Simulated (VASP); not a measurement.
Wanted: the native input for a VASP 6.6.1 run.

* Task: relaxation of the atoms
* Functional: PBEsol
* Potentials or basis: VASP PAW PBE potentials, release 64 (B, N)
* Cutoff: 520 eV
* k mesh: 1 × 1 × 1
* Occupations: fermi-dirac, width 0.05 eV
* Spin: no spin polarisation
* Dipole correction: no
* Further INCAR settings: LREAL = Auto; ALGO = Normal; EDIFF = 1e-06; IBRION = 2; EDIFFG = -0.03; NSW = 100

The structure of BN lies in POSCAR:

```
BN
1.0
    7.7885180000      0.0000000000      0.0000000000
    0.0000000000      7.7885180000      0.0000000000
    0.0000000000      0.0000000000      7.7885180000
B N
32 32
Direct
    0.9250280000      0.0246430000      0.9129240000
    0.7407390000      0.8674520000      0.6846340000
    0.2696470000      0.1816960000      0.1985290000
    0.0245350000      0.5811340000      0.6478300000
    0.7486530000      0.0506110000      0.1251200000
    0.6358580000      0.9583940000      0.4088070000
    0.4477320000      0.5106240000      0.2941810000
    0.3191460000      0.6942680000      0.5469870000
    0.5044480000      0.3101640000      0.0399800000
    0.2542750000      0.3871660000      0.5369300000
    0.3098340000      0.0432530000      0.9562330000
    0.3173760000      0.8403880000      0.2466100000
    0.5525160000      0.1829550000      0.2737120000
    0.9913280000      0.2951920000      0.7265760000
    0.6095190000      0.7848410000      0.9310540000
    0.6065450000      0.7891440000      0.1401490000
    0.0205780000      0.2067680000      0.3967110000
    0.1070050000      0.8688820000      0.7469210000
    0.1321240000      0.5801620000      0.2980610000
    0.4623960000      0.2294980000      0.7265010000
    0.7636000000      0.6455410000      0.4189300000
    0.4449700000      0.8270550000      0.7752570000
    0.7536310000      0.5162080000      0.2147440000
    0.5553070000      0.5352510000      0.7688000000
    0.0093170000      0.3604230000      0.0978510000
    0.2493570000      0.4952860000      0.8582120000
    0.9330630000      0.8226220000      0.1834880000
    0.8712750000      0.6594340000      0.7909770000
    0.6760830000      0.3162630000      0.5138310000
    0.2637790000      0.0476800000      0.5361360000
    0.3827420000      0.6516720000      0.0065070000
    0.0851020000      0.8611090000      0.4514540000
    0.9047500000      0.9772430000      0.0928360000
    0.0830880000      0.0404980000      0.4788170000
    0.0768800000      0.7555430000      0.2793140000
    0.9118570000      0.8880770000      0.7787130000
    0.8193850000      0.3780610000      0.1439230000
    0.6270230000      0.1428430000      0.4458980000
    0.4318800000      0.4788940000      0.9332260000
    0.4341870000      0.6717320000      0.6826660000
    0.4094710000      0.3090480000      0.2157430000
    0.2908810000      0.5325740000      0.4180770000
    0.6147530000      0.9707050000      0.2237150000
    0.3660580000      0.8621220000      0.4408800000
    0.6740530000      0.2399770000      0.1212610000
    0.1410790000      0.4316160000      0.7008160000
    0.7755420000      0.7132950000      0.2043250000
    0.6122950000      0.9180300000      0.7993080000
    0.3216710000      0.2266190000      0.5872030000
    0.4308570000      0.1768050000      0.9019850000
    0.4325030000      0.6780870000      0.1833150000
    0.1743740000      0.6390400000      0.9711220000
    0.1224890000      0.5207220000      0.1083670000
    0.9241600000      0.3229360000      0.5183820000
    0.6361570000      0.4772820000      0.3955930000
    0.7160080000      0.6382810000      0.8681210000
    0.1258330000      0.7484790000      0.5978100000
    0.9518180000      0.2043560000      0.8723590000
    0.0932950000      0.2401310000      0.2394990000
    0.2612010000      0.9463200000      0.7942100000
    0.9521760000      0.5122410000      0.4737950000
    0.6020910000      0.3555480000      0.6862150000
    0.7475120000      0.8233030000      0.4912510000
    0.2872150000      0.0056920000      0.1361280000
```

These files were run (other wordings do the same):

INCAR

```
SYSTEM = BN
ALGO = Normal
EDIFF = 1E-6
EDIFFG = -0.03
ENCUT = 520
GGA = PS
IBRION = 2
ISIF = 2
ISMEAR = -1
LASPH = .True.
LCHARG = .False.
LREAL = Auto
LWAVE = .False.
NELM = 80
NSW = 100
PREC = Accurate
SIGMA = 0.05
```

KPOINTS

```
k-points
0
Gamma
  1 1 1
  0 0 0
```

Potentials or basis: VASP PAW PBE potentials, release 64 (B, N).

Launch:

```console
$ cat potpaw_PBE.64/B/POTCAR potpaw_PBE.64/N/POTCAR > POTCAR
$ mpirun -np 1 vasp_gam > vasp.out
```

It gave:

```yaml
Energy_gained_by_relaxing: 142.1 meV/atom
Ionic_steps: 68
Pressure_after_relaxing: -1.8 GPa
Largest_force_after_relaxing: 0.030 eV/Å
Band_gap_on_the_k_mesh: 1.51 eV
```

Caveat: the k points lie up to 0.81 Å⁻¹ apart; the PAW data sets were made with another functional, which shifts forces and pressure a little.

Wall time 58 min on 1 thread of Intel(R) Xeon(R) 6975P-C (Granite Rapids) (shared host), peak memory 0.53 GiB.
